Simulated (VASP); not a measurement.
A run of VASP 6.6.1 is set up as follows.

Contents of INCAR:

```
ALGO = Normal ; EDIFF = 1E-6
ENCUT = 520 ; GGA = PE
ISIF = 2 ; ISMEAR = -1
LASPH = True ; LCHARG = False
LREAL = False ; LWAVE = False
NBANDS = 14 ; NELM = 80
PREC = Accurate ; SIGMA = 0.05
```

File KPOINTS:

```
k-points
0
Gamma
  16 16 16
```

POSCAR

```
CoSi
1.0
    2.4362277606      0.0000000000      0.0000000000
    0.0000000000      2.4362277606      0.0000000000
    0.0000000000      0.0000000000      2.4362277606
Co Si
1 1
Direct
    0.0000000000      0.0000000000      0.0000000000
    0.5000000000      0.5000000000      0.5000000000
```

Potentials or basis: VASP PAW PBE potentials, release 64 (Co, Si).

Run with:

```bash
$ cat potpaw_PBE.64/Co/POTCAR potpaw_PBE.64/Si/POTCAR > POTCAR
$ mpirun -np 1 vasp_std > vasp.out
```

Problem. Estimate the pressure.

Solution. 212.3 GPa.

Problem. Predict the band gap on the k mesh.

Solution. Zero (an odd number of electrons rules out a gap without spin polarisation).

Caveat: the cell stands under pressure; the run has no spin polarisation. Spin polarisation is off, so any magnetic state and its effect on volume and gap are missing.

Run time: the PBE single point behind this (2 atoms in its input) took 19 s of wall time on one MPI rank of Intel Xeon 8259CL. The host was shared with other jobs, which can slow a run.
